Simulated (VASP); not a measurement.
# MgO in VASP: a series of runs, part 2 of 2

VASP 6.6.1. Earlier steps stand in the parts before.

### 3 Single point, PBE+D3(BJ)

This run uses another cell than the first one.

Input file INCAR:

```
SYSTEM = MgO
PREC     = Accurate       ! precision mode
ENCUT    = 520            ! plane-wave cutoff, eV
EDIFF    = 1E-6           ! SCF threshold, eV
ISMEAR   = 0              ! smearing method
SIGMA    = 0.02           ! smearing width, eV
LREAL    = .False.        ! projectors in reciprocal space
LASPH    = .True.         ! aspherical terms in the spheres
NELM     = 120            ! most SCF steps
ALGO     = Normal         ! electronic algorithm
ISIF     = 2              ! what is computed and relaxed
LWAVE    = .False.        ! write WAVECAR
LCHARG   = .False.        ! write CHGCAR
LDIPOL   = .True.       
IDIPOL   = 3            
DIPOL    = 0.5 0.5 0.500
GGA      = PE             ! functional
IVDW     = 12             ! dispersion correction
NBANDS   = 11             ! bands
GGA_COMPAT= .False.      
NELMDL   = -8
```

Input file KPOINTS:

```
regular mesh
0
Gamma
  9 9 1
  0 0 0
```

Input file POSCAR:

```
MgO
1.0
    3.4260000000      0.0000000000      0.0000000000
   -1.7130000000      2.9670030334      0.0000000000
    0.0000000000      0.0000000000     28.0000000000
Mg O
1 1
Direct
    0.3333333333      0.6666666667      0.5153035714
    0.6666666667      0.3333333333      0.4846964286
```

Potentials or basis: VASP PAW PBE potentials, release 64 (Mg, O).

Command:

```bash
cat potpaw_PBE.64/Mg/POTCAR potpaw_PBE.64/O/POTCAR > POTCAR
mpirun -np 1 vasp_std > vasp.out
```

OUTCAR:

```text
SYSTEM = MgO
   PREC = Accurate
   ENCUT = 520
   EDIFF = 1E-6
   ISMEAR = 0
   LREAL = .False.
   LASPH = .True.
   NELM = 120
   ISIF = 2
   GGA = PE
   IVDW = 12
   NELMDL = -8
 IVDW          = 12

 ion  position               nearest neighbor table
   1  0.333  0.667  0.515-   2 2.16   2 2.16   2 2.16
   2  0.667  0.333  0.485-   1 2.16   1 2.16   1 2.16

  LATTYP: Found a hexagonal cell.
 ALAT       =     3.4260000000
 C/A-ratio  =     8.1727962639

  Lattice vectors:

 A1 = (   3.4260000000,   0.0000000000,   0.0000000000)
 A2 = (  -1.7130000000,   2.9670030334,   0.0000000000)
 A3 = (   0.0000000000,   0.0000000000,  28.0000000000)

Analysis of symmetry for initial positions (statically):
=====================================================================
 Subroutine PRICEL returns:
 Original cell was already a primitive cell.

 Routine SETGRP: Setting up the symmetry group for a
 hexagonal supercell.

 Subroutine GETGRP returns: Found  6 space group operations
 (whereof  6 operations were pure point group operations)
 out of a pool of 24 trial point group operations.

The static configuration has the point symmetry C_3v.
[... 167 lines left out ...]
      8      -0.5664      0.00000
      9       0.6073      0.00000
     10       1.7675      0.00000
     11       2.8958      0.00000
[... 141 lines left out ...]
 k-point    12 :       0.3333    0.3333    0.0000
  band No.  band energies     occupation
      1     -19.9783      2.00000
      2      -6.3915      2.00000
      3      -6.3899      2.00000
      4      -5.5422      2.00000
      5      -0.7455      0.00000
      6      -0.3618      0.00000
      7       0.7066      0.00000
      8       3.3420      0.00000
      9       3.4737      0.00000
     10       3.5915      0.00000
     11       4.0524      0.00000

------------------------ aborting loop because EDIFF is reached ----------------------------------------

 vacuum level on the upper side and lower side of the slab       (xc-potential included)        -2.662         2.613

 Edisp (eV)   -0.14579

 E8    (eV) :    -0.0611

  FORCE on cell =-STRESS in cart. coord.  units (eV):
  Direction    XX          YY          ZZ          XY          YZ          ZX
  --------------------------------------------------------------------------------------
  -------------------------------------------------------------------------------------
  Total      -3.01980    -3.01980    -3.42263    -0.00000     0.00000     0.00000
  in kB     -16.99906   -16.99906   -19.26669    -0.00000     0.00000     0.00000
  external pressure =      -17.75 kB  Pullay stress =        0.00 kB

 VOLUME and BASIS-vectors are now :
 -----------------------------------------------------------------------------
  energy-cutoff  :      520.00
  volume of cell :      284.62
      direct lattice vectors                 reciprocal lattice vectors
     3.426000000  0.000000000  0.000000000     0.291885581  0.168520219  0.000000000
    -1.713000000  2.967003033  0.000000000     0.000000000  0.337040437  0.000000000
     0.000000000  0.000000000 28.000000000     0.000000000  0.000000000  0.035714286

 POSITION                                       TOTAL-FORCE (eV/Angst)
 -----------------------------------------------------------------------------------
     -0.00000      1.97800     14.42850        -0.000000      0.000000     -4.002477
      1.71300      0.98900     13.57150         0.000000     -0.000000      4.002477
 -----------------------------------------------------------------------------------
    total drift:                               -0.000000      0.000000     -0.000150

  FREE ENERGIE OF THE ION-ELECTRON SYSTEM (eV)
  ---------------------------------------------------
  free  energy   TOTEN  =        -9.2001835710 eV

  energy  without entropy=       -9.2001835710  energy(sigma->0) =       -9.20018357

 vacuum level on the upper side and lower side of the slab        -2.104         3.277
```

stdout:

```text
POSCAR found type information on POSCAR MgO
 POSCAR found :  2 types and       2 ions
 scaLAPACK will be used
 LDA part: xc-table for (Slater+PW92), standard interpolation
 POSCAR, INCAR and KPOINTS ok, starting setup
 FFT: planning ... GRIDC
 FFT: planning ... GRID_SOFT
 FFT: planning ... GRID
 WAVECAR not read
 entering main loop
```

Run time: 1.7 min. Hardware: 1 thread of Intel Xeon 8481C, shared host; peak memory 0.43 GiB.

What came out:

```
Free energy                : -9.2002 eV
Largest force              : 4.002 eV/Å
Band gap on the k mesh     : 0.77 eV
Dispersion energy per atom : -0.073 eV
```

Forces in eV/Å, atoms in the order of the input:
```
Mg   0.000  0.000 -4.002
O    0.000  0.000  4.002
```

Caveat: semilocal functionals underestimate gaps, and a narrow one can read as zero.

### 4 Single point, PBE+D3(BJ)

This run uses another cell than the first one.

Input file INCAR:

```
PREC = Accurate
ENCUT = 520
EDIFF = 1E-6
ISMEAR = 0
SIGMA = 0.02
LREAL = F
LASPH = T
NELM = 120
ALGO = Normal
ISIF = 2
LWAVE = F
LCHARG = T
LDIPOL = T
IDIPOL = 3
DIPOL = 0.5 0.5 0.500
GGA = PE
IVDW = 12
LELF = T
LVHAR = T
LVACPOTAV = T
NBANDS = 11
GGA_COMPAT = F
NELMDL = -8
```

Input file KPOINTS:

```
regular mesh
0
Gamma
  9 9 1
```

Input file POSCAR:

```
MgO
1.0
    3.2140000000      0.0000000000      0.0000000000
   -1.6070000000      2.7834056478      0.0000000000
    0.0000000000      0.0000000000     28.0000000000
Mg O
1 1
Direct
    0.3333333333      0.6666666667      0.5178571429
    0.6666666667      0.3333333333      0.4821428571
```

Command:

```bash
cat potpaw_PBE.64/Mg/POTCAR potpaw_PBE.64/O/POTCAR > POTCAR
mpirun -np 1 vasp_std > vasp.out
```

Wall time 1.8 min (1 thread of Intel Xeon 8481C, shared host); peak memory 0.34 GiB.

It converged, with:

```yaml
Free_energy: -8.8293 eV
Largest_force: 4.420 eV/Å
Band_gap_on_the_k_mesh: 0.01 eV
Dispersion_energy_per_atom: -0.083 eV
```

Forces on the atoms (eV/Å):
```
Mg   0.000  0.000 -4.420
O    0.000  0.000  4.420
```

Levels at points of the mesh, in eV from the valence-band top:
```csv
k point,band 1,band 2,band 3,band 4,band 5,band 6,band 7,band 8,band 9
"(0.00, 0.00, 0.00)",-15.69,-3.04,0.00,0.00,0.01,2.41,3.07,4.05,5.33
```

Caveat: semilocal functionals underestimate gaps, and a narrow one can read as zero.

### 5 Single point, PBE+D3(BJ)

This run uses another cell than the first one.

Input file INCAR:

```
  PREC = Accurate
  ENCUT = 520
  EDIFF = 1E-6
  ISMEAR = 0
  SIGMA = 0.02
  LREAL = F
  LASPH = T
  NELM = 120
  ALGO = Normal
  ISIF = 2
  LWAVE = F
  LCHARG = F
  LDIPOL = T
  IDIPOL = 3
  DIPOL = 0.5 0.5 0.500
  GGA = PE
  IVDW = 12
  NBANDS = 11
  GGA_COMPAT = F
  NELMDL = -8
```

Input file KPOINTS:

```
Automatic mesh
0
Gamma
  9 9 1
```

Input file POSCAR:

```
MgO
1.0
    3.3410000000      0.0000000000      0.0000000000
   -1.6705000000      2.8933908740      0.0000000000
    0.0000000000      0.0000000000     28.0000000000
Mg O
1 1
Direct
    0.3333333333      0.6666666667      0.5178571429
    0.6666666667      0.3333333333      0.4821428571
```

Command:

```bash
cat potpaw_PBE.64/Mg/POTCAR potpaw_PBE.64/O/POTCAR > POTCAR
mpirun -np 1 vasp_std > vasp.out
```

Run time: 2.6 min. Hardware: 1 thread of Intel Xeon (Emerald Rapids), shared host; peak memory 0.42 GiB.

Results (log left out):

| Item | Value |
| --- | --- |
| Free energy | -8.7192 eV |
| Largest force | 4.478 eV/Å |
| Band gap on the k mesh | 0.20 eV |
| Dispersion energy per atom | -0.076 eV |

Forces in eV/Å, atoms in the order of the input:
```
Mg   0.000  0.000 -4.478
O    0.000  0.000  4.478
```

Levels at points of the mesh, in eV from the valence-band top:
| k point | band 1 | band 2 | band 3 | band 4 | band 5 | band 6 | band 7 | band 8 |
| --- | --- | --- | --- | --- | --- | --- | --- | --- |
| (0.00, 0.00, 0.00) | -15.44 | -2.73 | 0.00 | 0.00 | 0.20 | 2.53 | 3.12 | 4.13 |

Caveat: semilocal functionals underestimate gaps, and a narrow one can read as zero.

### 6 Single point, PBE+D3(BJ)

This run uses another cell than the first one.

Input file INCAR:

```
ALGO = Normal
DIPOL = 0.5 0.5 0.500
EDIFF = 1E-6
ENCUT = 520
GGA = PE
GGA_COMPAT = F
IDIPOL = 3
ISIF = 2
ISMEAR = 0
IVDW = 12
LASPH = T
LCHARG = F
LDIPOL = T
LREAL = F
LWAVE = F
NBANDS = 11
NELM = 120
NELMDL = -8
PREC = Accurate
SIGMA = 0.02
```

Input file KPOINTS:

```
k-points
0
Gamma
  9 9 1
```

Input file POSCAR:

```
MgO
1.0
    3.3410000000      0.0000000000      0.0000000000
   -1.6705000000      2.8933908740      0.0000000000
    0.0000000000      0.0000000000     28.0000000000
Mg O
1 1
Direct
    0.3333333333      0.6666666667      0.5076607143
    0.6666666667      0.3333333333      0.4923392857
```

Potentials or basis: VASP PAW PBE potentials, release 64 (Mg, O).

Command:

```bash
cat potpaw_PBE.64/Mg/POTCAR potpaw_PBE.64/O/POTCAR > POTCAR
mpirun -np 1 vasp_std > vasp.out
```

Wall time 79 s (1 thread of Intel Xeon (Emerald Rapids), shared host); peak memory 0.43 GiB.

It converged, with:

```yaml
Free_energy: -10.6605 eV
Largest_force: 2.146 eV/Å
Band_gap_on_the_k_mesh: 2.17 eV (least direct gap 2.28 eV)
Dispersion_energy_per_atom: -0.078 eV
```

Forces on the atoms (eV/Å):
```
Mg   0.000  0.000 -2.146
O    0.000  0.000  2.146
```

Levels at points of the mesh, in eV from the valence-band top:
| k point | band 1 | band 2 | band 3 | band 4 | band 5 | band 6 | band 7 | band 8 |
| --- | --- | --- | --- | --- | --- | --- | --- | --- |
| (0.00, 0.00, 0.00) | -15.18 | -1.16 | -0.11 | -0.11 | 2.17 | 4.00 | 4.49 | 5.45 |

### 7 Overview

| cell | gap on the mesh (eV) | largest force (eV/Å) |
| --- | --- | --- |
| a = 3.299, b = 3.299, c = 28.000 Å, angles 90.0, 90.0, 120.0°, 2 atoms, atomic positions A | 2.18 | 2.09 |
| a = 3.426, b = 3.426, c = 28.000 Å, angles 90.0, 90.0, 120.0°, 2 atoms, atomic positions B | 0.77 | 4.00 |
| a = 3.214, b = 3.214, c = 28.000 Å, angles 90.0, 90.0, 120.0°, 2 atoms, atomic positions C | 0.01 | 4.42 |
| a = 3.341, b = 3.341, c = 28.000 Å, angles 90.0, 90.0, 120.0°, 2 atoms, atomic positions C | 0.20 | 4.48 |
| a = 3.341, b = 3.341, c = 28.000 Å, angles 90.0, 90.0, 120.0°, 2 atoms, atomic positions A | 2.17 | 2.15 |

Alike in all rows: task single point; level PBE+D3(BJ); potentials or basis VASP PAW PBE potentials, release 64 (Mg, O); no spin polarisation; k mesh 9 × 9 × 1; cutoff (eV) 520; smearing gaussian 0.02 eV.

Caveats: semilocal functionals underestimate gaps, and a narrow one can read as zero (at least some runs).

Absolute energies hang on the potentials; compare differences alone.
